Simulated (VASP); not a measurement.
# Hg (P1) in VASP: single point with PBE

Aim: the single point of Hg with PBE.

Everything below comes from runs of VASP 6.6.1. Logs are shortened: lines on timing, memory, paths and dates and some standing lists are left out, and cuts for length are marked.

## Step 1: The cell of the first run

The typed cell holds 3 atoms: a = 4.540 Å, b = 4.540 Å, c = 3.870 Å, α = 90.00°, β = 90.00°, γ = 120.00°.

## Step 2: Single point, PBE (atoms moved at random)

File INCAR:

```
ALGO = Normal
EDIFF = 1E-6
ENCUT = 550
GGA = PE
GGA_COMPAT = F
ISIF = 2
ISMEAR = -1
LASPH = T
LCHARG = F
LREAL = F
LWAVE = F
NBANDS = 37
NELM = 120
PREC = Accurate
SIGMA = 0.05
```

File KPOINTS:

```
k-points
0
Gamma
  7 7 7
```

File POSCAR:

```
Hg
1.0
    4.5400000000      0.0000000000      0.0000000000
   -2.2700000000      3.9317553332      0.0000000000
    0.0000000000      0.0000000000      3.8700000000
Hg
3
Direct
    0.6642340000      0.3414550000      0.5016710000
   -0.0077680000     -0.0076740000      0.0156180000
    0.3385320000      0.6656200000      0.4940600000
```

Potentials or basis: VASP PAW PBE potentials, release 64 (Hg_sv_GW).

On the command line:

```sh
> cat potpaw_PBE.64/Hg_sv_GW/POTCAR > POTCAR
> mpirun -np 1 vasp_std > vasp.out
```

OUTCAR:

```text
EDIFF = 1E-6
   ENCUT = 550
   GGA = PE
   ISIF = 2
   ISMEAR = -1
   LASPH = T
   LREAL = F
   NELM = 120
   PREC = Accurate

 ion  position               nearest neighbor table
   1  0.664  0.341  0.502-   3 2.56   3 2.65   3 2.66   2 3.18   2 3.24   2 3.24   2 3.26
   2  0.992  0.992  0.016-   3 3.17   1 3.18   3 3.23   3 3.23   1 3.24   1 3.24   1 3.26   3 3.27

   3  0.339  0.666  0.494-   1 2.56   1 2.65   1 2.66   2 3.17   2 3.23   2 3.23   2 3.27

  LATTYP: Found a hexagonal cell.
 ALAT       =     4.5400000000
 C/A-ratio  =     0.8524229075

  Lattice vectors:

 A1 = (   4.5400000000,   0.0000000000,   0.0000000000)
 A2 = (  -2.2700000000,   3.9317553332,   0.0000000000)
 A3 = (   0.0000000000,   0.0000000000,   3.8700000000)

Analysis of symmetry for initial positions (statically):
=====================================================================
 Subroutine PRICEL returns:
 Original cell was already a primitive cell.

 Routine SETGRP: Setting up the symmetry group for a
 hexagonal supercell.

 Subroutine GETGRP returns: Found  1 space group operations
 (whereof  1 operations were pure point group operations)
 out of a pool of 24 trial point group operations.

The static configuration has the point symmetry C_1 .

Analysis of symmetry for dynamics (positions and initial velocities):
=====================================================================
 Subroutine PRICEL returns:
 Original cell was already a primitive cell.

 Routine SETGRP: Setting up the symmetry group for a
 hexagonal supercell.

 Subroutine GETGRP returns: Found  1 space group operations
 (whereof  1 operations were pure point group operations)
 out of a pool of 24 trial point group operations.

The dynamic configuration has the point symmetry C_1 .

 Subroutine INISYM returns: Found  1 space group operations
 (whereof  1 operations are pure point group operations),
 and found     1 'primitive' translations

----------------------------------------------------------------------------------------

                                     Primitive cell

  volume of cell :      69.0802

  direct lattice vectors                    reciprocal lattice vectors
     4.540000000  0.000000000  0.000000000     0.220264317  0.127169663  0.000000000
    -2.270000000  3.931755333  0.000000000     0.000000000  0.254339326  0.000000000
     0.000000000  0.000000000  3.870000000     0.000000000  0.000000000  0.258397933

  length of vectors
     4.540000000  4.540000000  3.870000000     0.254339326  0.254339326  0.258397933

  position of ions in fractional coordinates (direct lattice)
     0.664234000  0.341455000  0.501671000
     0.992232000  0.992326000  0.015618000
     0.338532000  0.665620000  0.494060000

  ion indices of the primitive-cell ions
   primitive index   ion index
                 1           1
                 2           2
                 3           3

----------------------------------------------------------------------------------------

 KPOINTS: k-points

Automatic generation of k-mesh.
 Grid dimensions read from file:
 generate k-points for:    7    7    7

 Generating k-lattice:

  Cartesian coordinates                     Fractional coordinates (reciprocal lattice)
     0.031466331  0.018167095  0.000000000     0.142857143  0.000000000  0.000000000
     0.000000000  0.036334189  0.000000000     0.000000000  0.142857143  0.000000000
     0.000000000  0.000000000  0.036913990     0.000000000  0.000000000  0.142857143

  Length of vectors
     0.036334189  0.036334189  0.036913990

  Shift w.r.t. Gamma in fractional coordinates (k-lattice)
     0.000000000  0.000000000  0.000000000

 Subroutine IBZKPT returns following result:
 ===========================================

 Found    172 irreducible k-points:

 Following reciprocal coordinates:
            Coordinates               Weight
  0.000000  0.000000  0.000000      1.000000
  0.142857  0.000000  0.000000      2.000000
  0.000000  0.142857  0.000000      2.000000
 -0.142857  0.142857  0.000000      2.000000
  0.285714 -0.000000  0.000000      2.000000
  0.000000  0.285714  0.000000      2.000000
[... 16 lines left out ...]
  0.285714  0.285714  0.000000      2.000000
 -0.285714 -0.428571  0.000000      2.000000
 [... further k-points ...]
   k-points           NKPTS =    172   k-points in BZ     NKDIM =    172   number of bands    NBANDS=     37
   number of dos      NEDOS =    301   number of ions     NIONS =      3
   total plane-waves  NPLWV =  38880
   dimension x,y,z NGX =    36 NGY =   36 NGZ =   30
   dimension x,y,z NGXF=    72 NGYF=   72 NGZF=   60
   ions per type =               3
   NGX,Y,Z   is equivalent  to a cutoff of  13.18, 13.18, 12.89 a.u.
   NGXF,Y,Z  is equivalent  to a cutoff of  26.36, 26.36, 25.77 a.u.
 SYSTEM =  unknown system
   PREC   = accura    normal or accurate (medium, high low for compatibility)
   ISTART =      0    job   : 0-new  1-cont  2-samecut
   ICHARG =      2    charge: 1-file 2-atom 10-const
   ISPIN  =      1    spin polarized calculation?
   LNONCOLLINEAR =      F non collinear calculations
   LSORBIT =      F    spin-orbit coupling
   LASPH  =      T    aspherical Exc in radial PAW
   ENCUT  =  550.0 eV  40.42 Ry    6.36 a.u.   8.68  8.68  7.40*2*pi/ulx,y,z
   NELM   =    120;   NELMIN=  2; NELMDL= -5     # of ELM steps
   EDIFF  = 0.1E-05   stopping-criterion for ELM
   LREAL  =      F    real-space projection
   EDIFFG = 0.1E-04   stopping-criterion for IOM
   NSW    =      0    number of steps for IOM
   IBRION =     -1    ionic relax: 0-MD 1-quasi-New 2-CG
   NFREE  =      0    steps in history (QN), initial steepest desc. (CG)
   ISIF   =      2    stress and relaxation
   ISYM   =      2    0-nonsym 1-usesym 2-fastsym
   POTIM  = 0.5000    time-step for ionic-motion
   TEBEG  =    0.0;   TEEND  =   0.0 temperature during run
   PSTRESS=    0.0 pullay stress
   NELECT =      60.0000    total number of electrons
   NUPDOWN=      -1.0000    fix difference up-down
   EMIN   =  10.00;   EMAX   =-10.00  energy-range for DOS
   EFERMI =   0.00;   METHOD = LEGACY
   ISMEAR =    -1;   SIGMA  =   0.05  broadening in eV -4-tet -1-fermi 0-gaus
   EFERMI_NEDOS =   21; number of points for ismear=-14 and -15
   IALGO  =     38    algorithm
   IMIX   =      4    mixing-type and parameters
     AMIX     =   0.40;   BMIX     =  1.00
     AMIX_MAG =   1.60;   BMIX_MAG =  1.00
  volume/ion in A,a.u.               =      23.03       155.39
  Fermi-wavevector in a.u.,A,eV,Ry     =   1.561975  2.951705 33.195041  2.439767
  Thomas-Fermi vector in A             =   2.664962
   LORBIT       =      0    0 simple, 1 ext, 2 COOP (PROOUT), +10 PAW based schemes
   GGA     = PE    functional components
   LHFCALC =     F    Hartree Fock is set to
   AEXX    =    0.0000 exact exchange contribution
   IVDW    =     0    specifies the selected vdW correction
   LEPSILON=     F    determine dielectric tensor
   LRPA    =     F    only Hartree local field effects (RPA)
 non-spin polarized calculation
  energy-cutoff  :      550.00
  volume of cell :       69.08
 maximum number of plane-waves:      2047
   NGX = 17   NGY = 17   NGZ = 15

 number of electron      59.9999996 magnetization

 Free energy of the ion-electron system (eV)
  ---------------------------------------------------
  ext. energy  EPLUGINS =         0.00000000
  ---------------------------------------------------
  free energy    TOTEN  =         0.44538409 eV

  energy without entropy =        0.45755151  energy(sigma->0) =        0.45146780

 E-fermi :   6.5329     XC(G=0): -11.3929

 val. band max:        6.5313803008   @ k =   0.4286  -0.1429  -0.4286
 cond. band min:       6.5331358687   @ k =  -0.4286   0.2857   0.4286
 fundamental gap:      0.0017555678
 Fermi energy:         6.5328987403

 k-point     1 :       0.0000    0.0000    0.0000
  band No.  band energies     occupation
      1    -109.0713      2.00000
      2    -109.0536      2.00000
      3    -108.4918      2.00000
      4     -57.5622      2.00000
      5     -57.4983      2.00000
      6     -57.3650      2.00000
[... 29 lines left out ...]
     36      14.4517      0.00000
     37      18.9352      0.00000

 k-point     2 :       0.1429    0.0000    0.0000
  band No.  band energies     occupation
      1    -109.0707      2.00000
      2    -109.0543      2.00000
      3    -108.4918      2.00000
      4     -57.5609      2.00000
      5     -57.4953      2.00000
      6     -57.3671      2.00000
[... 29 lines left out ...]
     36      14.7847      0.00000
     37      17.8528      0.00000

 k-point     3 :       0.0000    0.1429    0.0000
  band No.  band energies     occupation
      1    -109.0707      2.00000
      2    -109.0543      2.00000
      3    -108.4918      2.00000
      4     -57.5614      2.00000
      5     -57.4949      2.00000
      6     -57.3673      2.00000
[... 29 lines left out ...]
     36      14.7860      0.00000
     37      17.8008      0.00000

 k-point     4 :      -0.1429    0.1429    0.0000
  band No.  band energies     occupation
      1    -109.0705      2.00000
      2    -109.0545      2.00000
      3    -108.4918      2.00000
      4     -57.5555      2.00000
      5     -57.5014      2.00000
      6     -57.3633      2.00000
[... 29 lines left out ...]
     36      14.7677      0.00000
     37      17.7847      0.00000
[... 683 lines left out ...]
      1    -109.0632      2.00000
      2    -109.0618      2.00000
      3    -108.4918      2.00000
      4     -57.5366      2.00000
      5     -57.4898      2.00000
      6     -57.4051      2.00000
[... 29 lines left out ...]
     36      15.1790      0.00000
     37      15.3740      0.00000

 k-point    23 :       0.2857    0.2857    0.0000
  band No.  band energies     occupation
      1    -109.0657      2.00000
      2    -109.0593      2.00000
      3    -108.4918      2.00000
      4     -57.5592      2.00000
      5     -57.4452      2.00000
      6     -57.4306      2.00000
[... 29 lines left out ...]
     36      14.1365      0.00000
     37      15.2160      0.00000

 k-point    24 :      -0.2857   -0.4286    0.0000
  band No.  band energies     occupation
      1    -109.0646      2.00000
      2    -109.0604      2.00000
      3    -108.4918      2.00000
      4     -57.5514      2.00000
      5     -57.4645      2.00000
      6     -57.4182      2.00000
[... 29 lines left out ...]
     36      14.1076      0.00000
     37      15.3100      0.00000

 [... further k-points ...]
[... 5 lines left out ...]
  --------------------------------------------------------------------------------------
  -------------------------------------------------------------------------------------
  Total        8.0658227      6.9020838      1.6187173     -0.9056096     -0.0393276      0.0058981
  in kB      187.0707768    160.0801586     37.5429405    -21.0038195     -0.9121255      0.1367938
  external PRESSURE =     128.2312920 kB  Pullay stress =       0.0000000 kB

 VOLUME and BASIS-vectors are now :
 -----------------------------------------------------------------------------
  energy-cutoff  :      550.00
  volume of cell :       69.08
      direct lattice vectors                 reciprocal lattice vectors
     4.540000000  0.000000000  0.000000000     0.220264317  0.127169663  0.000000000
    -2.270000000  3.931755333  0.000000000     0.000000000  0.254339326  0.000000000
     0.000000000  0.000000000  3.870000000     0.000000000  0.000000000  0.258397933

 POSITION                                       TOTAL-FORCE (eV/Angst)
 -----------------------------------------------------------------------------------
      2.24052      1.34252      1.94147         0.685061     -0.487874      0.137311
      2.25215      3.90158      0.06044         0.036765      0.090239     -0.141751
      0.02598      2.61705      1.91201        -0.721826      0.397635      0.004440
 -----------------------------------------------------------------------------------
    total drift:                               -0.000569      0.000093      0.000056

  FREE ENERGIE OF THE ION-ELECTRON SYSTEM (eV)
  ---------------------------------------------------
  free  energy   TOTEN  =         0.4453840876 eV

  energy  without entropy=        0.4575515107  energy(sigma->0) =        0.45146780
```

Wall time 4.9 min (1 thread of Intel Xeon Platinum 8375C at 2.90GHz (Ice Lake), shared host); peak memory 0.5 GiB.

Results:

```
Free energy            : 0.4454 eV
Pressure               : 12.8 GPa
Largest force          : 0.852 eV/Å
Band gap on the k mesh : zero (bands 30 and 31 overlap by 5.08 eV)
```

Forces on the atoms (eV/Å):
```
Hg   0.685 -0.488  0.137
Hg   0.037  0.090 -0.142
Hg  -0.722  0.398  0.004
```

Caveat: the cell differs from its parent crystal (atoms moved at random); the stress differs along the axes, from 4 to 19 GPa; spin-orbit coupling is left out, which moves the levels of the heavy elements.
